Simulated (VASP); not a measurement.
# CoSi2 (Immm) in VASP: further runs, part 2 of 2

VASP 6.6.1. The steps go on from the part before.

**3. Single point, PBEsol (strain +0.0225 x Voigt [0, 0, 0, 1, 0, 0])**

INCAR

```
SYSTEM = CoSi2
PREC     = Accurate       ! precision mode
ENCUT    = 520            ! plane-wave cutoff, eV
EDIFF    = 1E-6           ! SCF threshold, eV
ISMEAR   = 0              ! smearing method
SIGMA    = 0.15           ! smearing width, eV
LREAL    = .FALSE.        ! projectors in reciprocal space
LASPH    = .TRUE.         ! aspherical terms in the spheres
NELM     = 80             ! most SCF steps
ALGO     = Normal         ! electronic algorithm
ISIF     = 2              ! what is computed and relaxed
LWAVE    = .FALSE.        ! write WAVECAR
LCHARG   = .FALSE.        ! write CHGCAR
GGA      = PS             ! functional
NBANDS   = 16             ! bands
```

KPOINTS

```
regular mesh
0
G
  16 16 16
  0 0 0
```

POSCAR

```
CoSi2
1.0
    0.0000000000      2.6861368292      2.6861368292
    2.6562539720      0.0298828572      2.6562539720
    2.6562539720      2.6562539720      0.0298828572
Co Si
1 2
Direct
    0.0000000000      0.0000000000      0.0000000000
    0.2500000000      0.2500000000      0.2500000000
    0.7500000000      0.7500000000      0.7500000000
```

Potentials or basis: VASP PAW PBE potentials, release 64 (Co, Si).

On the command line:

```
cat potpaw_PBE.64/Co/POTCAR potpaw_PBE.64/Si/POTCAR > POTCAR
mpirun -np 1 vasp_std > vasp.out
```

OUTCAR:

```text
SYSTEM = CoSi2
   PREC = Accurate
   ENCUT = 520
   EDIFF = 1E-6
   ISMEAR = 0
   LREAL = .FALSE.
   LASPH = .TRUE.
   NELM = 80
   ISIF = 2
   GGA = PS

 ion  position               nearest neighbor table
   1  0.000  0.000  0.000-   3 2.28   2 2.28   2 2.28   3 2.28   3 2.32   3 2.32   2 2.32   2 2.32

   2  0.250  0.250  0.250-   1 2.28   1 2.28   1 2.32   1 2.32   3 2.66   3 2.66   3 2.66   3 2.66
                             3 2.66   3 2.66
   3  0.750  0.750  0.750-   1 2.28   1 2.28   1 2.32   1 2.32   2 2.66   2 2.66   2 2.66   2 2.66
                             2 2.66   2 2.66

  LATTYP: Found a body centered orthorhombic cell.
 ALAT       =     3.7142496504
 B/A-ratio  =     1.0227560051
 C/A-ratio  =     1.4303044879

  Lattice vectors:

 A1 = (  -2.6562539720,   2.6562539720,   0.0298828572)
 A2 = (  -2.6562539720,  -2.6562539720,  -0.0298828572)
 A3 = (   2.6562539720,   0.0298828572,   2.6562539720)

Analysis of symmetry for initial positions (statically):
=====================================================================
 Subroutine PRICEL returns:
 Original cell was already a primitive cell.

 Routine SETGRP: Setting up the symmetry group for a
 body centered orthorhombic supercell.

 Subroutine GETGRP returns: Found  8 space group operations
 (whereof  8 operations were pure point group operations)
 out of a pool of  8 trial point group operations.

The static configuration has the point symmetry D_2h.

Analysis of symmetry for dynamics (positions and initial velocities):
=====================================================================
 Subroutine PRICEL returns:
 Original cell was already a primitive cell.

 Routine SETGRP: Setting up the symmetry group for a
 body centered orthorhombic supercell.

 Subroutine GETGRP returns: Found  8 space group operations
 (whereof  8 operations were pure point group operations)
 out of a pool of  8 trial point group operations.

The dynamic configuration has the point symmetry D_2h.
[... 120 lines left out ...]
     AMIX     =   0.40;   BMIX     =  1.00
     AMIX_MAG =   1.60;   BMIX_MAG =  1.00
  volume/ion in A,a.u.               =      12.49        84.31
  Fermi-wavevector in a.u.,A,eV,Ry     =   1.257853  2.376997 21.527056  1.582194
  Thomas-Fermi vector in A             =   2.391491
   LORBIT       =      0    0 simple, 1 ext, 2 COOP (PROOUT), +10 PAW based schemes
   GGA     = PS    functional components
   LHFCALC =     F    Hartree Fock is set to
   AEXX    =    0.0000 exact exchange contribution
   IVDW    =     0    specifies the selected vdW correction
   LEPSILON=     F    determine dielectric tensor
   LRPA    =     F    only Hartree local field effects (RPA)
 non-spin polarized calculation
 Gauss-broadening in eV      SIGMA  =   0.15
  energy-cutoff  :      520.00
  volume of cell :       37.48
 maximum number of plane-waves:      1026
   NGX = 15   NGY = 13   NGZ = 13

 number of electron      17.0000003 magnetization

 Free energy of the ion-electron system (eV)
  ---------------------------------------------------
  ext. energy  EPLUGINS =         0.00000000
  ---------------------------------------------------
  free energy    TOTEN  =       -20.97782361 eV

  energy without entropy =      -20.96651828  energy(sigma->0) =      -20.97217095

 E-fermi :  10.3193     XC(G=0): -11.9685

 val. band max:       10.3178124081   @ k =  -0.0625   0.3125   0.1875
 cond. band min:      10.3220552726   @ k =  -0.1250   0.3750   0.0625
 fundamental gap:      0.0042428646
 Fermi energy:        10.3193434007

 k-point     1 :       0.0000    0.0000    0.0000
  band No.  band energies     occupation
      1      -2.9797      2.00000
      2       6.0951      2.00000
      3       6.1359      2.00000
      4       6.1809      2.00000
      5       8.3432      2.00000
      6       8.3451      2.00000
[... 433 lines left out ...]
      3       6.1729      2.00000
      4       6.3236      2.00000
      5       8.1498      2.00000
      6       8.3371      2.00000
[... 8 lines left out ...]
     15      16.3428      0.00000
     16      16.8634      0.00000

 [... further k-points ...]

------------------------ aborting loop because EDIFF is reached ----------------------------------------

  FORCE on cell =-STRESS in cart. coord.  units (eV):
  Direction    XX          YY          ZZ          XY          YZ          ZX
  --------------------------------------------------------------------------------------
  -------------------------------------------------------------------------------------
  Total        0.0368008      0.0254406      0.0254406      0.0000000     -0.8378336      0.0000000
  in kB        1.5732019      1.0875606      1.0875606      0.0000000    -35.8166140      0.0000000
  external PRESSURE =       1.2494410 kB  Pullay stress =       0.0000000 kB

 VOLUME and BASIS-vectors are now :
 -----------------------------------------------------------------------------
  energy-cutoff  :      520.00
  volume of cell :       37.48
      direct lattice vectors                 reciprocal lattice vectors
     0.000000000  2.686136829  2.686136829    -0.188235013  0.186140927  0.186140927
     2.656253972  0.029882857  2.656253972     0.188235013 -0.190376751  0.190376751
     2.656253972  2.656253972  0.029882857     0.188235013  0.190376751 -0.190376751

 POSITION                                       TOTAL-FORCE (eV/Angst)
 -----------------------------------------------------------------------------------
      0.00000      0.00000      0.00000        -0.000000      0.000000      0.000000
      1.32813      1.34307      1.34307        -0.214012      0.000000      0.000000
      3.98438      4.02921      4.02921         0.214012     -0.000000     -0.000000
 -----------------------------------------------------------------------------------
    total drift:                               -0.000000     -0.000000      0.000000

  FREE ENERGIE OF THE ION-ELECTRON SYSTEM (eV)
  ---------------------------------------------------
  free  energy   TOTEN  =       -20.9778236113 eV

  energy  without entropy=      -20.9665182845  energy(sigma->0) =      -20.97217095
```

OSZICAR:

```text
N       E                     dE             d eps       ncg     rms          rms(c)
DAV:   1     0.592260419570E+02    0.59226E+02   -0.68157E+03 19968   0.102E+03
DAV:   2    -0.193837944619E+02   -0.78610E+02   -0.70014E+02 21872   0.203E+02
DAV:   3    -0.225556793630E+02   -0.31719E+01   -0.31125E+01 26240   0.453E+01
DAV:   4    -0.226098375791E+02   -0.54158E-01   -0.54129E-01 23344   0.564E+00
DAV:   5    -0.226115303400E+02   -0.16928E-02   -0.16927E-02 26576   0.104E+00    0.154E+01
DAV:   6    -0.262496682648E+02   -0.36381E+01   -0.26396E+01 21032   0.107E+02    0.178E+01
DAV:   7    -0.210274068821E+02    0.52223E+01   -0.11720E+01 25040   0.834E+01    0.341E+00
DAV:   8    -0.210153886732E+02    0.12018E-01   -0.77995E-01 24192   0.570E+00    0.193E+00
DAV:   9    -0.209783594255E+02    0.37029E-01   -0.90222E-02 23688   0.558E+00    0.496E-01
DAV:  10    -0.209780309217E+02    0.32850E-03   -0.68808E-03 28056   0.133E+00    0.142E-01
DAV:  11    -0.209778116731E+02    0.21925E-03   -0.85853E-04 27224   0.534E-01    0.398E-02
DAV:  12    -0.209778259977E+02   -0.14325E-04   -0.55184E-05 23936   0.537E-02    0.157E-02
DAV:  13    -0.209778234977E+02    0.25000E-05   -0.48645E-06 26544   0.366E-02    0.651E-03
DAV:  14    -0.209778236113E+02   -0.11357E-06   -0.62950E-07 12952   0.943E-03
   1 F= -.20977824E+02 E0= -.20972171E+02  d E =-.113053E-01
```

stdout:

```text
POSCAR found type information on POSCAR CoSi
 POSCAR found :  2 types and       3 ions
 scaLAPACK will be used
 -----------------------------------------------------------------------------
|                                                                             |
|                                                                             |
|     You enforced a specific xc type in the INCAR file but a different       |
|     I HOPE YOU KNOW WHAT YOU ARE DOING!                                     |
|                                                                             |
 -----------------------------------------------------------------------------

 LDA part: xc-table for (Slater+PW92), standard interpolation
 POSCAR, INCAR and KPOINTS ok, starting setup
 FFT: planning ... GRIDC
 FFT: planning ... GRID_SOFT
 FFT: planning ... GRID
 WAVECAR not read
 entering main loop
```

Wall time 3.3 min (1 thread of Intel Xeon Platinum 8488C (Sapphire Rapids), shared host); peak memory 0.45 GiB.

What came out:

* Free energy: -20.9778 eV
* Pressure: 0.1 GPa
* Largest force: 0.214 eV/Å
* Band gap on the k mesh: zero (an odd number of electrons rules out a gap without spin polarisation)

Forces on the atoms (eV/Å):
```
Co   0.000  0.000  0.000
Si  -0.214  0.000  0.000
Si   0.214  0.000  0.000
```

Levels at points of the mesh, in eV from the Fermi level:
| k point | band 5 | band 6 | band 7 | band 8 | band 9 | band 10 | band 11 | band 12 | band 13 | band 14 |
| --- | --- | --- | --- | --- | --- | --- | --- | --- | --- | --- |
| (0.00, 0.00, 0.00) | -1.98 | -1.97 | 1.02 | 3.28 | 3.43 | 3.47 | 3.53 | 3.61 | 3.65 | 5.74 |
| (0.50, 0.00, 0.00) | -2.18 | -1.70 | -1.69 | -0.43 | -0.34 | 2.85 | 3.56 | 3.57 | 4.64 | 10.17 |
| (0.00, 0.50, 0.00) | -2.30 | -1.69 | -1.68 | -0.58 | -0.50 | 2.65 | 3.44 | 3.45 | 4.54 | 10.36 |
| (0.50, 0.50, 0.00) | -3.71 | -2.03 | -2.03 | -1.99 | -1.37 | 1.69 | 2.90 | 8.61 | 9.84 | 9.86 |
| (0.00, 0.50, 0.50) | -3.52 | -2.08 | -1.99 | -1.97 | -1.37 | 1.68 | 2.92 | 8.63 | 9.85 | 9.87 |

Caveat: the cell differs from its parent crystal (strain +0.0225 x Voigt [0, 0, 0, 1, 0, 0]); the PAW data sets were made with another functional, which shifts forces and pressure a little; the run has no spin polarisation. Spin polarisation is off, so any magnetic state and its effect on volume and gap are missing.

**4. Single point, PBEsol (strain +0.0075 x Voigt [0, 0, 0, 1, 0, 0])**

INCAR

```
  ALGO = Normal
  EDIFF = 1E-7
  ENCUT = 520
  GGA = PS
  ISIF = 2
  ISMEAR = 0
  LASPH = T
  LCHARG = F
  LREAL = F
  LWAVE = F
  NBANDS = 16
  NELM = 60
  PREC = Accurate
  SIGMA = 0.15
```

KPOINTS

```
k-points
0
Gamma
  16 16 16
```

POSCAR

```
CoSi2
1.0
    0.0000000000      2.6662149244      2.6662149244
    2.6562539720      0.0099609524      2.6562539720
    2.6562539720      2.6562539720      0.0099609524
Co Si
1 2
Direct
    0.0000000000      0.0000000000      0.0000000000
    0.2500000000      0.2500000000      0.2500000000
    0.7500000000      0.7500000000      0.7500000000
```

On the command line:

```
cat potpaw_PBE.64/Co/POTCAR potpaw_PBE.64/Si/POTCAR > POTCAR
mpirun -np 1 vasp_std > vasp.out
```

Run time: 3.6 min. Hardware: 1 thread of Intel Xeon Platinum 8488C (Sapphire Rapids), shared host; peak memory 0.45 GiB.

Results (log left out):

```yaml
Free_energy: -20.9862 eV
Pressure: 0.1 GPa
Largest_force: 0.071 eV/Å
Band_gap_on_the_k_mesh: zero (an odd number of electrons rules out a gap without spin polarisation)
```

Forces on the atoms (eV/Å):
```
Co   0.000  0.000  0.000
Si  -0.071  0.000  0.000
Si   0.071  0.000  0.000
```

Stress tensor (GPa, compression positive):
```
 0.09  0.00  0.00
 0.00  0.09 -1.20
 0.00 -1.20  0.09
```

Levels at points of the mesh, in eV from the Fermi level:
```tsv
k point	band 7	band 8	band 9	band 10	band 11	band 12
(0.00, 0.00, 0.00)	1.04	3.39	3.45	3.50	3.50	3.54
(0.50, 0.00, 0.00)	-1.69	-0.45	-0.42	2.78	3.53	3.53
(0.00, 0.50, 0.00)	-1.68	-0.50	-0.47	2.71	3.49	3.49
(0.50, 0.50, 0.00)	-2.03	-1.99	-1.37	1.70	2.90	8.63
(0.00, 0.50, 0.50)	-2.01	-1.99	-1.37	1.69	2.90	8.63
```

Caveat: the cell differs from its parent crystal (strain +0.0075 x Voigt [0, 0, 0, 1, 0, 0]); the PAW data sets were made with another functional, which shifts forces and pressure a little; the run has no spin polarisation.

**5. Overview**

| cell | gap on the mesh (eV) | pressure (GPa) | largest force (eV/Å) |
| --- | --- | --- | --- |
| a = 3.827, b = 3.757, c = 3.757 Å, angles 58.8, 59.4, 59.4°, 3 atoms | none | 0.3 | 0.36 |
| a = 3.799, b = 3.757, c = 3.757 Å, angles 59.3, 59.6, 59.6°, 3 atoms | none | 0.1 | 0.21 |
| a = 3.771, b = 3.757, c = 3.757 Å, angles 59.8, 59.9, 59.9°, 3 atoms | none | 0.1 | 0.07 |

Alike in all rows: task single point; level PBEsol; potentials or basis VASP PAW PBE potentials, release 64 (Co, Si); no spin polarisation; k mesh 16 × 16 × 16; cutoff (eV) 520; smearing gaussian 0.15 eV.

Caveats: the PAW data sets were made with another functional, which shifts forces and pressure a little; the run has no spin polarisation.

Total energies depend on the potentials used, so only differences within one code and one set of settings carry meaning.
